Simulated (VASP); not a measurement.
# Pd2PtS3 (P6/mmm) in VASP: a series of runs

Pd2PtS3 is run at these levels: PBE; tasks: single point, relaxation of cell and atoms.

Everything below comes from runs of VASP 6.6.1. Logs are shortened: lines on timing, memory, paths and dates and some standing lists are left out, and cuts for length are marked.

## Step 1: The cell of the first run

The structure is hexagonal, space group P6/mmm (No. 191). Conventional cell: a = 4.740 Å, b = 4.740 Å, c = 4.872 Å, α = 90.00°, β = 90.00°, γ = 120.00°. Pd (site symmetry -6m2) has 2 S at 2.44 Å and 3 Pt at 2.74 Å and 3 Pd at 2.74 Å within 3.2 Å. Within 3.2 Å of Pt (site symmetry 6/mmm) lie 2 S at 2.44 Å and 6 Pd at 2.74 Å. S (site symmetry -6m2) has 2 Pd at 2.44 Å and 6 S at 2.74 Å within 3.2 Å. Within 3.2 Å of S (site symmetry 6/mmm) lie 2 Pt at 2.44 Å and 6 S at 2.74 Å.

The cell was generated, and may not be a known phase.

## Step 2: Single point, PBE

INCAR

```
SYSTEM = Pd2PtS3
PREC = Accurate
ENCUT = 520
EDIFF = 1E-6
ISMEAR = 0
SIGMA = 0.1
LREAL = .FALSE.
LASPH = .TRUE.
NELM = 60
ALGO = Normal
ISIF = 2
LWAVE = .FALSE.
LCHARG = .FALSE.
GGA = PE
NBANDS = 33
```

KPOINTS

```
regular mesh
0
G
  6 6 2
  0 0 0
```

POSCAR

```
Pd2PtS3
1.0
    4.7404919895     -0.0000000030      0.0000000000
   -2.3702459921      4.1053864909      0.0000000000
    0.0000000000      0.0000000000      4.8723793012
Pd Pt S
2 1 3
Direct
    0.3333333333      0.6666666667      0.5000000000
    0.6666666667      0.3333333333      0.5000000000
    0.0000000000      0.0000000000      0.5000000000
    0.3333333333      0.6666666667      0.0000000000
    0.6666666667      0.3333333333      0.0000000000
    0.0000000000      0.0000000000      0.0000000000
```

Potentials or basis: VASP PAW PBE potentials, release 64 (Pd, Pt, S).

Launch:

```
> cat potpaw_PBE.64/Pd/POTCAR potpaw_PBE.64/Pt/POTCAR potpaw_PBE.64/S/POTCAR > POTCAR
> mpirun -np 1 vasp_std > vasp.out
```

OUTCAR:

```text
SYSTEM = Pd2PtS3
   PREC = Accurate
   ENCUT = 520
   EDIFF = 1E-6
   ISMEAR = 0
   LREAL = .FALSE.
   LASPH = .TRUE.
   NELM = 60
   ISIF = 2
   GGA = PE

 ion  position               nearest neighbor table
   1  0.333  0.667  0.500-   4 2.44   4 2.44   3 2.74   2 2.74   2 2.74   3 2.74   3 2.74   2 2.74

   2  0.667  0.333  0.500-   5 2.44   5 2.44   3 2.74   1 2.74   1 2.74   3 2.74   3 2.74   1 2.74

   3  0.000  0.000  0.500-   6 2.44   6 2.44   1 2.74   2 2.74   2 2.74   1 2.74   2 2.74   1 2.74

   4  0.333  0.667  0.000-   1 2.44   1 2.44   6 2.74   5 2.74   5 2.74   6 2.74   6 2.74   5 2.74

   5  0.667  0.333  0.000-   2 2.44   2 2.44   6 2.74   4 2.74   4 2.74   6 2.74   6 2.74   4 2.74

   6  0.000  0.000  0.000-   3 2.44   3 2.44   5 2.74   4 2.74   5 2.74   4 2.74   5 2.74   4 2.74

  LATTYP: Found a hexagonal cell.
 ALAT       =     4.7404919895
 C/A-ratio  =     1.0278214396

  Lattice vectors:

 A1 = (   4.7404919895,  -0.0000000030,   0.0000000000)
 A2 = (  -2.3702459921,   4.1053864909,   0.0000000000)
 A3 = (   0.0000000000,   0.0000000000,   4.8723793012)

Analysis of symmetry for initial positions (statically):
=====================================================================
 Subroutine PRICEL returns:
 Original cell was already a primitive cell.

 Routine SETGRP: Setting up the symmetry group for a
 hexagonal supercell.

 Subroutine GETGRP returns: Found 24 space group operations
 (whereof 24 operations were pure point group operations)
 out of a pool of 24 trial point group operations.

The static configuration has the point symmetry D_6h.

Analysis of symmetry for dynamics (positions and initial velocities):
=====================================================================
 Subroutine PRICEL returns:
 Original cell was already a primitive cell.

 Routine SETGRP: Setting up the symmetry group for a
 hexagonal supercell.

 Subroutine GETGRP returns: Found 24 space group operations
 (whereof 24 operations were pure point group operations)
 out of a pool of 24 trial point group operations.

The dynamic configuration has the point symmetry D_6h.

 Subroutine INISYM returns: Found 24 space group operations
 (whereof 24 operations are pure point group operations),
 and found     1 'primitive' translations

----------------------------------------------------------------------------------------

                                     Primitive cell

  volume of cell :      94.8241

  direct lattice vectors                    reciprocal lattice vectors
     4.740491989 -0.000000003  0.000000000     0.210948569  0.121791213  0.000000000
    -2.370245992  4.105386491  0.000000000     0.000000000  0.243582426  0.000000000
     0.000000000  0.000000000  4.872379301     0.000000000  0.000000000  0.205238537

  length of vectors
     4.740491989  4.740491990  4.872379301     0.243582426  0.243582426  0.205238537

  position of ions in fractional coordinates (direct lattice)
     0.333333333  0.666666667  0.500000000
     0.666666667  0.333333333  0.500000000
     0.000000000  0.000000000  0.500000000
     0.333333333  0.666666667  0.000000000
     0.666666667  0.333333333  0.000000000
     0.000000000  0.000000000  0.000000000

  ion indices of the primitive-cell ions
   primitive index   ion index
                 1           1
                 2           2
                 3           3
                 4           4
                 5           5
                 6           6

----------------------------------------------------------------------------------------

 KPOINTS: regular mesh

Automatic generation of k-mesh.
 Grid dimensions read from file:
 generate k-points for:    6    6    2

 Generating k-lattice:

  Cartesian coordinates                     Fractional coordinates (reciprocal lattice)
     0.035158095  0.020298535  0.000000000     0.166666667 -0.000000000  0.000000000
     0.000000000  0.040597071  0.000000000    -0.000000000  0.166666667  0.000000000
     0.000000000  0.000000000  0.102619269     0.000000000  0.000000000  0.500000000

  Length of vectors
     0.040597071  0.040597071  0.102619269

  Shift w.r.t. Gamma in fractional coordinates (k-lattice)
     0.000000000  0.000000000  0.000000000

 Subroutine IBZKPT returns following result:
 ===========================================

 Found     14 irreducible k-points:

 Following reciprocal coordinates:
            Coordinates               Weight
  0.000000  0.000000  0.000000      1.000000
  0.166667  0.000000  0.000000      6.000000
  0.333333  0.000000  0.000000      6.000000
  0.500000 -0.000000  0.000000      3.000000
  0.166667  0.166667  0.000000      6.000000
  0.333333  0.166667  0.000000     12.000000
  0.333333  0.333333  0.000000      2.000000
  0.000000  0.000000  0.500000      1.000000
  0.166667  0.000000  0.500000      6.000000
  0.333333  0.000000  0.500000      6.000000
  0.500000 -0.000000  0.500000      3.000000
  0.166667  0.166667  0.500000      6.000000
  0.333333  0.166667  0.500000     12.000000
  0.333333  0.333333  0.500000      2.000000
   k-points           NKPTS =     14   k-points in BZ     NKDIM =     14   number of bands    NBANDS=     33
   number of dos      NEDOS =    301   number of ions     NIONS =      6
   total plane-waves  NPLWV =  46656
   dimension x,y,z NGX =    36 NGY =   36 NGZ =   36
   dimension x,y,z NGXF=    72 NGYF=   72 NGZF=   72
   ions per type =               2   1   3
   NGX,Y,Z   is equivalent  to a cutoff of  12.62, 12.62, 12.28 a.u.
   NGXF,Y,Z  is equivalent  to a cutoff of  25.25, 25.25, 24.57 a.u.
 SYSTEM =  Pd2PtS3
   PREC   = accura    normal or accurate (medium, high low for compatibility)
   ISTART =      0    job   : 0-new  1-cont  2-samecut
   ICHARG =      2    charge: 1-file 2-atom 10-const
   ISPIN  =      1    spin polarized calculation?
   LNONCOLLINEAR =      F non collinear calculations
   LSORBIT =      F    spin-orbit coupling
   LASPH  =      T    aspherical Exc in radial PAW
   ENCUT  =  520.0 eV  38.22 Ry    6.18 a.u.   8.81  8.81  9.06*2*pi/ulx,y,z
   NELM   =     60;   NELMIN=  2; NELMDL= -5     # of ELM steps
   EDIFF  = 0.1E-05   stopping-criterion for ELM
   LREAL  =      F    real-space projection
   EDIFFG = 0.1E-04   stopping-criterion for IOM
   NSW    =      0    number of steps for IOM
   IBRION =     -1    ionic relax: 0-MD 1-quasi-New 2-CG
   NFREE  =      0    steps in history (QN), initial steepest desc. (CG)
   ISIF   =      2    stress and relaxation
   ISYM   =      2    0-nonsym 1-usesym 2-fastsym
   POTIM  = 0.5000    time-step for ionic-motion
   TEBEG  =    0.0;   TEEND  =   0.0 temperature during run
   PSTRESS=    0.0 pullay stress
   NELECT =      48.0000    total number of electrons
   NUPDOWN=      -1.0000    fix difference up-down
   EMIN   =  10.00;   EMAX   =-10.00  energy-range for DOS
   EFERMI =   0.00;   METHOD = LEGACY
   ISMEAR =     0;   SIGMA  =   0.10  broadening in eV -4-tet -1-fermi 0-gaus
   EFERMI_NEDOS =   21; number of points for ismear=-14 and -15
   IALGO  =     38    algorithm
   IMIX   =      4    mixing-type and parameters
     AMIX     =   0.40;   BMIX     =  1.00
     AMIX_MAG =   1.60;   BMIX_MAG =  1.00
  volume/ion in A,a.u.               =      15.80       106.65
  Fermi-wavevector in a.u.,A,eV,Ry     =   1.304715  2.465554 23.160950  1.702282
  Thomas-Fermi vector in A             =   2.435632
   LORBIT       =      0    0 simple, 1 ext, 2 COOP (PROOUT), +10 PAW based schemes
   GGA     = PE    functional components
   LHFCALC =     F    Hartree Fock is set to
   AEXX    =    0.0000 exact exchange contribution
   IVDW    =     0    specifies the selected vdW correction
   LEPSILON=     F    determine dielectric tensor
   LRPA    =     F    only Hartree local field effects (RPA)
 non-spin polarized calculation
 Gauss-broadening in eV      SIGMA  =   0.10
  energy-cutoff  :      520.00
  volume of cell :       94.82
 maximum number of plane-waves:      2568
 NGX is ok and might be reduce to    36

 number of electron      47.9999984 magnetization

 Free energy of the ion-electron system (eV)
  ---------------------------------------------------
  ext. energy  EPLUGINS =         0.00000000
  ---------------------------------------------------
  free energy    TOTEN  =       -27.72348919 eV

  energy without entropy =      -27.70922541  energy(sigma->0) =      -27.71635730

 E-fermi :   8.3794     XC(G=0): -11.9618

 val. band max:        8.2201640770   @ k =   0.3333   0.3333   0.0000
 cond. band min:       8.3944499610   @ k =   0.3333   0.1667   0.0000
 fundamental gap:      0.1742858840
 Fermi energy:         8.3793921745

 k-point     1 :       0.0000    0.0000    0.0000
  band No.  band energies     occupation
      1      -7.4323      2.00000
      2      -3.3044      2.00000
      3      -3.1618      2.00000
      4       2.7145      2.00000
      5       2.9048      2.00000
      6       3.3541      2.00000
[... 25 lines left out ...]
     32      16.9444      0.00000
     33      17.5228      0.00000

 k-point     2 :       0.1667    0.0000    0.0000
  band No.  band energies     occupation
      1      -7.2332      2.00000
      2      -3.6320      2.00000
      3      -3.4226      2.00000
      4       2.4524      2.00000
      5       2.9402      2.00000
      6       3.0138      2.00000
[... 25 lines left out ...]
     32      16.9754      0.00000
     33      17.2556      0.00000

 k-point     3 :       0.3333    0.0000    0.0000
  band No.  band energies     occupation
      1      -6.6500      2.00000
      2      -4.6094      2.00000
      3      -3.7522      2.00000
      4       1.8712      2.00000
      5       3.3617      2.00000
      6       3.6130      2.00000
[... 25 lines left out ...]
     32      16.5376      0.00000
     33      17.6460      0.00000

 k-point     4 :       0.5000   -0.0000    0.0000
  band No.  band energies     occupation
      1      -5.7885      2.00000
      2      -5.6724      2.00000
      3      -3.8806      2.00000
      4       1.6735      2.00000
      5       3.4574      2.00000
      6       3.8228      2.00000
[... 25 lines left out ...]
     32      16.3032      0.00000
     33      16.3902      0.00000

 k-point     5 :       0.1667    0.1667    0.0000
  band No.  band energies     occupation
      1      -6.8420      2.00000
      2      -4.0807      2.00000
      3      -3.9533      2.00000
      4       2.6769      2.00000
      5       2.6823      2.00000
      6       3.2537      2.00000
[... 244 lines left out ...]
 k-point    12 :       0.1667    0.1667    0.5000
  band No.  band energies     occupation
      1      -6.5768      2.00000
      2      -3.7064      2.00000
      3      -3.6597      2.00000
      4       1.1356      2.00000
      5       2.2253      2.00000
      6       2.2606      2.00000
[... 25 lines left out ...]
     32      17.3407      0.00000
     33      17.7663      0.00000

 k-point    13 :       0.3333    0.1667    0.5000
  band No.  band energies     occupation
      1      -5.8237      2.00000
      2      -4.7844      2.00000
      3      -3.9643      2.00000
      4       1.7191      2.00000
      5       1.9416      2.00000
      6       2.6075      2.00000
[... 25 lines left out ...]
     32      16.5187      0.00000
     33      17.0673      0.00000

 k-point    14 :       0.3333    0.3333    0.5000
  band No.  band energies     occupation
      1      -4.9923      2.00000
      2      -4.9348      2.00000
      3      -4.9348      2.00000
      4       1.9949      2.00000
      5       2.6735      2.00000
      6       2.6735      2.00000
[... 25 lines left out ...]
     32      16.6076      0.00000
     33      16.6795      0.00000

------------------------ aborting loop because EDIFF is reached ----------------------------------------

  FORCE on cell =-STRESS in cart. coord.  units (eV):
  Direction    XX          YY          ZZ          XY          YZ          ZX
  --------------------------------------------------------------------------------------
  -------------------------------------------------------------------------------------
  Total       -0.0797222     -0.0797222      0.0277240     -0.0000000     -0.0000000      0.0000000
  in kB       -1.3470109     -1.3470109      0.4684342     -0.0000000     -0.0000000      0.0000000
  external PRESSURE =      -0.7418626 kB  Pullay stress =       0.0000000 kB

 VOLUME and BASIS-vectors are now :
 -----------------------------------------------------------------------------
  energy-cutoff  :      520.00
  volume of cell :       94.82
      direct lattice vectors                 reciprocal lattice vectors
     4.740491989 -0.000000003  0.000000000     0.210948569  0.121791213  0.000000000
    -2.370245992  4.105386491  0.000000000     0.000000000  0.243582426  0.000000000
     0.000000000  0.000000000  4.872379301     0.000000000  0.000000000  0.205238537

 POSITION                                       TOTAL-FORCE (eV/Angst)
 -----------------------------------------------------------------------------------
      0.00000      2.73692      2.43619        -0.000000      0.000000     -0.000000
      2.37025      1.36846      2.43619         0.000000     -0.000000     -0.000000
      0.00000      0.00000      2.43619         0.000000     -0.000000     -0.000000
      0.00000      2.73692      0.00000         0.000000     -0.000000      0.000000
      2.37025      1.36846      0.00000        -0.000000      0.000000     -0.000000
      0.00000      0.00000      0.00000         0.000000     -0.000000     -0.000000
 -----------------------------------------------------------------------------------
    total drift:                                0.000000      0.000000     -0.000000

  FREE ENERGIE OF THE ION-ELECTRON SYSTEM (eV)
  ---------------------------------------------------
  free  energy   TOTEN  =       -27.7234891889 eV

  energy  without entropy=      -27.7092254122  energy(sigma->0) =      -27.71635730
```

Run time: 43 s. Hardware: 1 thread of AMD EPYC 7R13 (Zen 3), shared host; peak memory 0.19 GiB.

Results:

```yaml
Free_energy: -27.7235 eV
Pressure: -0.1 GPa
Band_gap_on_the_k_mesh: zero (bands 24 and 25 overlap by 2.92 eV)
```

Levels at points of the mesh, in eV from the Fermi level:
| k point | band 21 | band 22 | band 23 | band 24 | band 25 | band 26 |
| --- | --- | --- | --- | --- | --- | --- |
| (0.00, 0.00, 0.00) | -1.74 | -1.39 | -1.20 | -0.94 | -0.94 | -0.83 |
| (0.50, 0.00, 0.00) | -1.01 | -0.93 | -0.62 | 0.09 | 0.11 | 0.17 |
| (0.00, 0.00, 0.50) | -1.64 | -1.04 | -1.04 | 1.93 | 2.29 | 3.40 |
| (0.50, 0.00, 0.50) | -0.75 | -0.36 | 0.31 | 0.78 | 0.98 | 1.32 |

Caveat: the k points lie up to 0.64 Å⁻¹ apart, too coarse for converged energies and pressures of a metal; spin-orbit coupling is left out, which moves the levels of the heavy elements.

[end of part 1 of 2]

The gap in the log of VASP goes by the Fermi energy; the results here count the filled bands.